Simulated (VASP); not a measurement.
# HgF2 in VASP: single point with PBE

Aim: the single point of HgF2 with PBE.

Everything below comes from runs of VASP 6.6.1. Logs are shortened: lines on timing, memory, paths and dates and some standing lists are left out, and cuts for length are marked.

### 1 The cell of the first run

The cell holds a molecule in a box, 3 atoms: a = 9.000 Å, b = 9.000 Å, c = 12.870 Å, α = 90.00°, β = 90.00°, γ = 90.00°.

### 2 Single point, PBE, non-collinear spin, zero start, spin-orbit coupling

The input, INCAR:

```
PREC = Accurate ; ENCUT = 520
EDIFF = 1E-6 ; ISMEAR = 0
SIGMA = 0.01 ; LREAL = F
LASPH = T ; NELM = 200
ALGO = Normal ; ISIF = 2
LWAVE = F ; LCHARG = T
MAGMOM = 0 0 0 0 0 0 0 0 0 ; LORBIT = 11
LSORBIT = T ; GGA_COMPAT = F
LORBMOM = T ; GGA = PE
LVHAR = T ; NBANDS = 47
NELMDL = -8
```

The input, KPOINTS:

```
regular mesh
0
Gamma
  1 1 1
```

The input, POSCAR:

```
HgF2
1.0
    9.0000000000      0.0000000000      0.0000000000
    0.0000000000      9.0000000000      0.0000000000
    0.0000000000      0.0000000000     12.8700000000
Hg F
1 2
Direct
    0.5000000000      0.5000000000      0.5000893600
    0.5000000000      0.5000000000      0.6505283600
    0.5000000000      0.5000000000      0.3496503500
```

Potentials or basis: VASP PAW PBE potentials, release 64 (Hg_sv_GW, F).

Started as:

```sh
$ cat potpaw_PBE.64/Hg_sv_GW/POTCAR potpaw_PBE.64/F/POTCAR > POTCAR
$ mpirun -np 1 vasp_ncl > vasp.out
```

OUTCAR:

```text
PREC = Accurate
   ENCUT = 520
   EDIFF = 1E-6
   ISMEAR = 0
   LREAL = F
   LASPH = T
   NELM = 200
   ISIF = 2
   LORBIT = 11
   LSORBIT = T
   GGA = PE
   NELMDL = -8

 ion  position               nearest neighbor table
   1  0.500  0.500  0.500-   2 1.94   3 1.94
   2  0.500  0.500  0.651-   1 1.94
   3  0.500  0.500  0.350-   1 1.94

  LATTYP: Found a simple tetragonal cell.
 ALAT       =     9.0000000000
 C/A-ratio  =     1.4300000000

  Lattice vectors:

 A1 = (   9.0000000000,   0.0000000000,   0.0000000000)
 A2 = (   0.0000000000,   9.0000000000,   0.0000000000)
 A3 = (   0.0000000000,   0.0000000000,  12.8700000000)

Analysis of symmetry for initial positions (statically):
=====================================================================
 Subroutine PRICEL returns:
 Original cell was already a primitive cell.

 Routine SETGRP: Setting up the symmetry group for a
 simple tetragonal supercell.

 Subroutine GETGRP returns: Found 16 space group operations
 (whereof  8 operations were pure point group operations)
 out of a pool of 16 trial point group operations.

The static configuration has the point symmetry C_4v.
 The point group associated with its full space group is D_4h.

Analysis of symmetry for dynamics (positions and initial velocities):
=====================================================================
 Subroutine PRICEL returns:
 Original cell was already a primitive cell.

 Routine SETGRP: Setting up the symmetry group for a
 simple tetragonal supercell.

 Subroutine GETGRP returns: Found 16 space group operations
 (whereof  8 operations were pure point group operations)
 out of a pool of 16 trial point group operations.

The dynamic configuration has the point symmetry C_4v.
 The point group associated with its full space group is D_4h.

Analysis of structural, dynamic, and magnetic symmetry:
=====================================================================
 Subroutine PRICEL returns:
 Original cell was already a primitive cell.

 Routine SETGRP: Setting up the symmetry group for a
 simple tetragonal supercell.
[... 216 lines left out ...]
      4.50000      4.50000      6.43615         0.000000     -0.000000      0.000000
      4.50000      4.50000      8.37230         0.000000     -0.000000      0.078234
      4.50000      4.50000      4.50000         0.000000      0.000000     -0.078234
 -----------------------------------------------------------------------------------
    total drift:                                0.000000      0.000000      0.000190

  FREE ENERGIE OF THE ION-ELECTRON SYSTEM (eV)
  ---------------------------------------------------
  free  energy   TOTEN  =       -11.1102655099 eV

  energy  without entropy=      -11.1102655099  energy(sigma->0) =      -11.11026551

 orbital moment (x)

 # of ion     p       d       f       tot
 ------------------------------------------------
  1        -0.000   0.000   0.000  -0.000
  2         0.000   0.000   0.000   0.000
  3         0.000   0.000   0.000   0.000
 ------------------------------------------------
           -0.000   0.000   0.000  -0.000

 orbital moment (y)

 # of ion     p       d       f       tot
 ------------------------------------------------
  1        -0.000   0.000  -0.000   0.000
  2        -0.000   0.000   0.000  -0.000
  3        -0.000   0.000   0.000  -0.000
 ------------------------------------------------
           -0.000   0.000  -0.000   0.000

 orbital moment (z)

 # of ion     p       d       f       tot
 ------------------------------------------------
  1         0.000   0.000   0.000   0.000
  2         0.000   0.000   0.000   0.000
  3         0.000   0.000   0.000   0.000
 ------------------------------------------------
            0.000   0.000   0.000   0.000

 Spin-Orbit-Coupling matrix elements

 Ion:    1  E_soc:     -7.6073256
 l=   1
     0.0000000    -1.1594129    -1.1540120
    -1.1594129     0.0000000    -1.1594129
    -1.1540120    -1.1594129     0.0000000
 l=   2
     0.0000000    -0.0198749     0.0000000    -0.0198749    -0.0802109
    -0.0198749     0.0000000    -0.0760342    -0.0190459    -0.0198757
     0.0000000    -0.0760342     0.0000000    -0.0760342     0.0000000
    -0.0198749    -0.0190459    -0.0760342     0.0000000    -0.0198757
    -0.0802109    -0.0198757     0.0000000    -0.0198757     0.0000000
 l=   3
     0.0000000     0.0000000     0.0000000     0.0000000     0.0000000    -0.0000000    -0.0000000
     0.0000000     0.0000000    -0.0000002     0.0000000    -0.0000002    -0.0000000     0.0000000
     0.0000000    -0.0000002     0.0000000     0.0000009     0.0000004    -0.0000002     0.0000000
     0.0000000     0.0000000     0.0000009     0.0000000     0.0000009     0.0000000     0.0000000
[... 29 lines left out ...]
 l=   2
     0.0000000     0.0000000     0.0000000     0.0000000     0.0000000
     0.0000000     0.0000000     0.0000000     0.0000000     0.0000000
     0.0000000     0.0000000     0.0000000     0.0000000     0.0000000
     0.0000000     0.0000000     0.0000000     0.0000000     0.0000000
     0.0000000     0.0000000     0.0000000     0.0000000     0.0000000
 l=   3
     0.0000000     0.0000000     0.0000000     0.0000000     0.0000000     0.0000000     0.0000000
     0.0000000     0.0000000     0.0000000     0.0000000     0.0000000     0.0000000     0.0000000
     0.0000000     0.0000000     0.0000000     0.0000000     0.0000000     0.0000000     0.0000000
     0.0000000     0.0000000     0.0000000     0.0000000     0.0000000     0.0000000     0.0000000
     0.0000000     0.0000000     0.0000000     0.0000000     0.0000000     0.0000000     0.0000000
     0.0000000     0.0000000     0.0000000     0.0000000     0.0000000     0.0000000     0.0000000
     0.0000000     0.0000000     0.0000000     0.0000000     0.0000000     0.0000000     0.0000000

 total charge

# of ion       s       p       d       f       tot
--------------------------------------------------
    1        2.529   6.322   8.875   0.050  17.776
    2        1.745   4.272   0.000   0.000   6.017
    3        1.745   4.272   0.000   0.000   6.017
--------------------------------------------------
tot          6.019  14.866   8.875   0.050  29.810

 magnetization (x)

# of ion       s       p       d       f       tot
--------------------------------------------------
    1        0.000  -0.000   0.000   0.000  -0.000
    2       -0.000   0.000   0.000   0.000  -0.000
    3        0.000   0.000   0.000   0.000   0.000
--------------------------------------------------
tot         -0.000  -0.000   0.000   0.000  -0.000

 magnetization (y)

# of ion       s       p       d       f       tot
--------------------------------------------------
    1       -0.000   0.000   0.000   0.000   0.000
    2       -0.000   0.000   0.000   0.000  -0.000
    3       -0.000   0.000   0.000   0.000  -0.000
--------------------------------------------------
tot         -0.000   0.000   0.000   0.000  -0.000

 magnetization (z)

# of ion       s       p       d       f       tot
--------------------------------------------------
    1       -0.000   0.000   0.000   0.000   0.000
    2        0.000   0.000   0.000   0.000   0.000
    3        0.000   0.000   0.000   0.000   0.000
--------------------------------------------------
tot          0.000   0.000   0.000   0.000   0.000
```

stdout:

```text
POSCAR found type information on POSCAR HgF
 POSCAR found :  2 types and       3 ions
 scaLAPACK will be used
 LDA part: xc-table for (Slater+PW92), standard interpolation
 POSCAR, INCAR and KPOINTS ok, starting setup
 FFT: planning ... GRIDC
 FFT: planning ... GRID_SOFT
 FFT: planning ... GRID
 WAVECAR not read
 entering main loop
```

Wall time 9.3 min (1 thread of AMD EPYC 7R13 (Zen 3), shared host); peak memory 2.4 GiB.

Results:

```yaml
Free_energy: -11.1103 eV
Largest_force: 0.078 eV/Å
Net_moment: 0.00 μB per cell
Valence_electrons_inside_the_program's_atomic_spheres: Hg 17.78; F 6.02
```

Forces on the atoms (eV/Å):
```
Hg   0.000  0.000  0.000
F    0.000  0.000  0.078
F    0.000  0.000 -0.078
```

Moments on the atoms (μB; x, y, z):
```
Hg  0.00 0.00 0.00
F   0.00 0.00 0.00
F   0.00 0.00 0.00
```
